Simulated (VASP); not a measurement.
# O (R-3m) in VASP: notebook

O is run at these levels: PBEsol; tasks: electric field gradients.

Program: VASP 6.6.1. These are calculated values, not measurements. Logs are shortened: lines on timing, memory, paths and dates and some standing lists are left out, and cuts for length are marked.

## 1. The cell of the first run

It takes space group R-3m (No. 166, trigonal). Conventional cell: a = 2.875 Å, b = 2.875 Å, c = 10.225 Å, α = 90.00°, β = 90.00°, γ = 120.00°. Within 1.6 Å of O (site symmetry 3m) lie 1 O at 1.18 Å.

## 2. Electric field gradients, PBEsol (equal xx and yy strain of +1 %)

The input, INCAR:

```
  ALGO = Normal
  EDIFF = 1E-8
  ENCUT = 520
  GGA = PS
  GGA_COMPAT = False
  ISIF = 2
  ISMEAR = -1
  LASPH = True
  LCHARG = False
  LEFG = True
  LREAL = False
  LWAVE = False
  NBANDS = 13
  NELM = 120
  PREC = Accurate
  SIGMA = 0.02
```

The input, KPOINTS:

```
k-points
0
Gamma
  10 10 10
```

The input, POSCAR:

```
O
1.0
    1.4375825123      0.8299886504      3.4083000000
   -1.4375825123      0.8299886504      3.4083000000
    0.0000000000     -1.6599773009      3.4083000000
O
2
Direct
    0.0577000000      0.0577000000      0.0577000000
    0.9423000000      0.9423000000      0.9423000000
```

Potentials or basis: VASP PAW PBE potentials, release 64 (O).

On the command line:

```console
$ cat potpaw_PBE.64/O/POTCAR > POTCAR
$ mpirun -np 1 vasp_std > vasp.out
```

OUTCAR:

```text
EDIFF = 1E-8
   ENCUT = 520
   GGA = PS
   ISIF = 2
   ISMEAR = -1
   LASPH = True
   LREAL = False
   NELM = 120
   PREC = Accurate

 ion  position               nearest neighbor table
   1  0.058  0.058  0.058-   2 1.18
   2  0.942  0.942  0.942-   1 1.18

  LATTYP: Found a trigonal (rhomboedric) cell.
 ALAT       =     3.7910464953
 COS(alpha) =     0.7124076457

  Lattice vectors:

 A1 = (   1.4375825123,   0.8299886504,   3.4083000000)
 A2 = (  -1.4375825123,   0.8299886504,   3.4083000000)
 A3 = (   0.0000000000,  -1.6599773009,   3.4083000000)

Analysis of symmetry for initial positions (statically):
=====================================================================
 Subroutine PRICEL returns:
 Original cell was already a primitive cell.

 Routine SETGRP: Setting up the symmetry group for a
 trigonal (rhombohedral) supercell.

 Subroutine GETGRP returns: Found 12 space group operations
 (whereof 12 operations were pure point group operations)
 out of a pool of 12 trial point group operations.

The static configuration has the point symmetry D_3d.

Analysis of symmetry for dynamics (positions and initial velocities):
=====================================================================
 Subroutine PRICEL returns:
 Original cell was already a primitive cell.

 Routine SETGRP: Setting up the symmetry group for a
 trigonal (rhombohedral) supercell.

 Subroutine GETGRP returns: Found 12 space group operations
 (whereof 12 operations were pure point group operations)
 out of a pool of 12 trial point group operations.

The dynamic configuration has the point symmetry D_3d.

 Subroutine INISYM returns: Found 12 space group operations
 (whereof 12 operations are pure point group operations),
 and found     1 'primitive' translations

----------------------------------------------------------------------------------------

                                     Primitive cell

  volume of cell :      24.4002

  direct lattice vectors                    reciprocal lattice vectors
     1.437582512  0.829988650  3.408300000     0.347806123  0.200805959  0.097800467
    -1.437582512  0.829988650  3.408300000    -0.347806123  0.200805959  0.097800467
     0.000000000 -1.659977301  3.408300000     0.000000000 -0.401611917  0.097800467

  length of vectors
     3.791046495  3.791046495  3.791046495     0.413348598  0.413348598  0.413348598

  position of ions in fractional coordinates (direct lattice)
     0.057700000  0.057700000  0.057700000
     0.942300000  0.942300000  0.942300000

  ion indices of the primitive-cell ions
   primitive index   ion index
                 1           1
                 2           2

----------------------------------------------------------------------------------------

 KPOINTS: k-points

Automatic generation of k-mesh.
 Grid dimensions read from file:
 generate k-points for:   10   10   10

 Generating k-lattice:

  Cartesian coordinates                     Fractional coordinates (reciprocal lattice)
     0.034780612  0.020080596  0.009780047     0.100000000  0.000000000  0.000000000
    -0.034780612  0.020080596  0.009780047     0.000000000  0.100000000  0.000000000
     0.000000000 -0.040161192  0.009780047     0.000000000  0.000000000  0.100000000

  Length of vectors
     0.041334860  0.041334860  0.041334860

  Shift w.r.t. Gamma in fractional coordinates (k-lattice)
     0.000000000  0.000000000  0.000000000

 Subroutine IBZKPT returns following result:
 ===========================================

 Found    116 irreducible k-points:

 Following reciprocal coordinates:
            Coordinates               Weight
  0.000000  0.000000  0.000000      1.000000
  0.100000 -0.000000 -0.000000      6.000000
  0.200000 -0.000000 -0.000000      6.000000
  0.300000 -0.000000 -0.000000      6.000000
  0.400000  0.000000  0.000000      6.000000
  0.500000 -0.000000 -0.000000      3.000000
[... 16 lines left out ...]
  0.300000  0.300000 -0.000000      6.000000
  0.400000  0.300000 -0.000000     12.000000
 [... further k-points ...]
   k-points           NKPTS =    116   k-points in BZ     NKDIM =    116   number of bands    NBANDS=     13
   number of dos      NEDOS =    301   number of ions     NIONS =      2
   total plane-waves  NPLWV =  21952
   dimension x,y,z NGX =    28 NGY =   28 NGZ =   28
   dimension x,y,z NGXF=    56 NGYF=   56 NGZF=   56
   ions per type =               2
   NGX,Y,Z   is equivalent  to a cutoff of  12.28, 12.28, 12.28 a.u.
   NGXF,Y,Z  is equivalent  to a cutoff of  24.56, 24.56, 24.56 a.u.
 SYSTEM =  unknown system
   PREC   = accura    normal or accurate (medium, high low for compatibility)
   ISTART =      0    job   : 0-new  1-cont  2-samecut
   ICHARG =      2    charge: 1-file 2-atom 10-const
   ISPIN  =      1    spin polarized calculation?
   LNONCOLLINEAR =      F non collinear calculations
   LSORBIT =      F    spin-orbit coupling
   LASPH  =      T    aspherical Exc in radial PAW
   ENCUT  =  520.0 eV  38.22 Ry    6.18 a.u.   7.05  7.05  7.05*2*pi/ulx,y,z
   NELM   =    120;   NELMIN=  2; NELMDL= -5     # of ELM steps
   EDIFF  = 0.1E-07   stopping-criterion for ELM
   LREAL  =      F    real-space projection
   EDIFFG = 0.1E-06   stopping-criterion for IOM
   NSW    =      0    number of steps for IOM
   IBRION =     -1    ionic relax: 0-MD 1-quasi-New 2-CG
   NFREE  =      0    steps in history (QN), initial steepest desc. (CG)
   ISIF   =      2    stress and relaxation
   ISYM   =      2    0-nonsym 1-usesym 2-fastsym
   POTIM  = 0.5000    time-step for ionic-motion
   TEBEG  =    0.0;   TEEND  =   0.0 temperature during run
   PSTRESS=    0.0 pullay stress
   NELECT =      12.0000    total number of electrons
   NUPDOWN=      -1.0000    fix difference up-down
   EMIN   =  10.00;   EMAX   =-10.00  energy-range for DOS
   EFERMI =   0.00;   METHOD = LEGACY
   ISMEAR =    -1;   SIGMA  =   0.02  broadening in eV -4-tet -1-fermi 0-gaus
   EFERMI_NEDOS =   21; number of points for ismear=-14 and -15
   IALGO  =     38    algorithm
   IMIX   =      4    mixing-type and parameters
     AMIX     =   0.40;   BMIX     =  1.00
     AMIX_MAG =   1.60;   BMIX_MAG =  1.00
  volume/ion in A,a.u.               =      12.20        82.33
  Fermi-wavevector in a.u.,A,eV,Ry     =   1.292222  2.441946 22.719533  1.669839
  Thomas-Fermi vector in A             =   2.423944
   LORBIT       =      0    0 simple, 1 ext, 2 COOP (PROOUT), +10 PAW based schemes
   GGA     = PS    functional components
   LHFCALC =     F    Hartree Fock is set to
   AEXX    =    0.0000 exact exchange contribution
   IVDW    =     0    specifies the selected vdW correction
   LEPSILON=     F    determine dielectric tensor
   LRPA    =     F    only Hartree local field effects (RPA)
 non-spin polarized calculation
  energy-cutoff  :      520.00
  volume of cell :       24.40
 maximum number of plane-waves:       682
   NGX = 15   NGY = 15   NGZ = 15

 number of electron      12.0000000 magnetization

 Free energy of the ion-electron system (eV)
  ---------------------------------------------------
  ext. energy  EPLUGINS =         0.00000000
  ---------------------------------------------------
  free energy    TOTEN  =        -9.80900640 eV

  energy without entropy =       -9.80726721  energy(sigma->0) =       -9.80813680

 E-fermi :   0.2652     XC(G=0):  -9.3267

 val. band max:        0.2309525534   @ k =  -0.4000   0.1000  -0.0000
 cond. band min:       0.2668822727   @ k =   0.5000   0.5000   0.3000
 fundamental gap:      0.0359297194
 Fermi energy:         0.2652341724

 k-point     1 :       0.0000    0.0000    0.0000
  band No.  band energies     occupation
      1     -27.8756      2.00000
      2     -13.4598      2.00000
      3      -8.8649      2.00000
      4      -6.3943      2.00000
      5      -6.3943      2.00000
      6       0.7955      0.00000
      7       0.7955      0.00000
      8       8.1928      0.00000
      9      11.9035      0.00000
     10      15.0289      0.00000
     11      18.6466      0.00000
     12      21.1346      0.00000
     13      21.1346      0.00000
[... 353 lines left out ...]
 k-point    24 :       0.4000    0.3000   -0.0000
  band No.  band energies     occupation
      1     -27.5866      2.00000
      2     -13.6511      2.00000
      3      -8.2582      2.00000
      4      -7.1080      2.00000
      5      -6.9482      2.00000
      6      -0.6218      2.00000
      7       0.7409      0.00000
      8      10.0258      0.00000
      9      12.1740      0.00000
     10      14.7616      0.00000
     11      15.3851      0.00000
     12      19.2289      0.00000
     13      21.8652      0.00000

 [... further k-points ...]

------------------------ aborting loop because EDIFF is reached ----------------------------------------

  FORCE on cell =-STRESS in cart. coord.  units (eV):
  Direction    XX          YY          ZZ          XY          YZ          ZX
  --------------------------------------------------------------------------------------
  -------------------------------------------------------------------------------------
  Total       -1.3303472     -1.3303472      5.2680641      0.0000000     -0.0000000     -0.0000000
  in kB      -87.3537585    -87.3537585    345.9135996      0.0000000     -0.0000000     -0.0000000
  external PRESSURE =      57.0686942 kB  Pullay stress =       0.0000000 kB

 VOLUME and BASIS-vectors are now :
 -----------------------------------------------------------------------------
  energy-cutoff  :      520.00
  volume of cell :       24.40
      direct lattice vectors                 reciprocal lattice vectors
     1.437582512  0.829988650  3.408300000     0.347806123  0.200805959  0.097800467
    -1.437582512  0.829988650  3.408300000    -0.347806123  0.200805959  0.097800467
     0.000000000 -1.659977301  3.408300000     0.000000000 -0.401611917  0.097800467

 POSITION                                       TOTAL-FORCE (eV/Angst)
 -----------------------------------------------------------------------------------
      0.00000     -0.00000      0.58998         0.000000     -0.000000      3.951828
      0.00000     -0.00000      9.63492         0.000000      0.000000     -3.951828
 -----------------------------------------------------------------------------------
    total drift:                                0.000000     -0.000000      0.000000

  FREE ENERGIE OF THE ION-ELECTRON SYSTEM (eV)
  ---------------------------------------------------
  free  energy   TOTEN  =        -9.8090064024 eV

  energy  without entropy=       -9.8072672069  energy(sigma->0) =       -9.80813680

 Electric field gradients (V/A^2)
---------------------------------------------------------------------
 ion       V_xx      V_yy      V_zz      V_xy      V_xz      V_yz
---------------------------------------------------------------------
   1     -58.127   -58.127   116.253    -0.000     0.000     0.000
   2     -58.127   -58.127   116.253     0.000    -0.000     0.000
---------------------------------------------------------------------

 Electric field gradients after diagonalization (V/A^2)
 (convention: |V_zz| > |V_xx| > |V_yy|)
----------------------------------------------------------------------
 ion       V_xx      V_yy      V_zz     asymmetry (V_yy - V_xx)/ V_zz
----------------------------------------------------------------------
   1     -58.127   -58.127   116.253       0.000
   2     -58.127   -58.127   116.253       0.000
----------------------------------------------------------------------

           NMR quadrupolar parameters

 Cq : quadrupolar parameter    Cq=e*Q*V_zz/h
 eta: asymmetry parameters     (V_yy - V_xx)/ V_zz
 Q  : nuclear electric quadrupole moment in mb (millibarn)
----------------------------------------------------------------------
 ion       Cq(MHz)       eta       Q (mb)
----------------------------------------------------------------------
   1       0.281       0.000       1.000
   2       0.281       0.000       1.000
----------------------------------------------------------------------
```

It took 46 s on 1 thread of Intel Xeon (Emerald Rapids), shared host; peak memory 0.16 GiB.

Results:

* Free energy: -9.8090 eV
* Pressure: 5.7 GPa
* Largest force: 3.952 eV/Å
* Band gap on the k mesh: zero (bands 6 and 7 overlap by 1.24 eV)
* Largest electric field gradient by atom: O +116.3 V/Å²

Forces on the atoms (eV/Å):
```
O    0.000  0.000  3.952
O    0.000  0.000 -3.952
```

Electric field gradients, principal values (V/Å²):
```
atom    least   middle  greatest (by size)
 1 O  -58.127  -58.127             116.253
 2 O  -58.127  -58.127             116.253
```

Caveat: the cell differs from its parent crystal (equal xx and yy strain of +1 %); the standard files for N, O and F lose accuracy on very short bonds; spin is off for a triplet molecule; the stress differs along the axes, from -9 to 35 GPa; this functional lacks dispersion, which holds the molecules together, so the pressure and a relaxed volume are unreliable; without QUAD_EFG the Cq values of the log hold for a quadrupole moment of 1 mb, not for the nuclei; the PAW data sets were made with another functional, which shifts forces and pressure a little.

(Part 1 of 3 ends here.)

The gap in the log of VASP goes by the Fermi energy; the results here count the filled bands.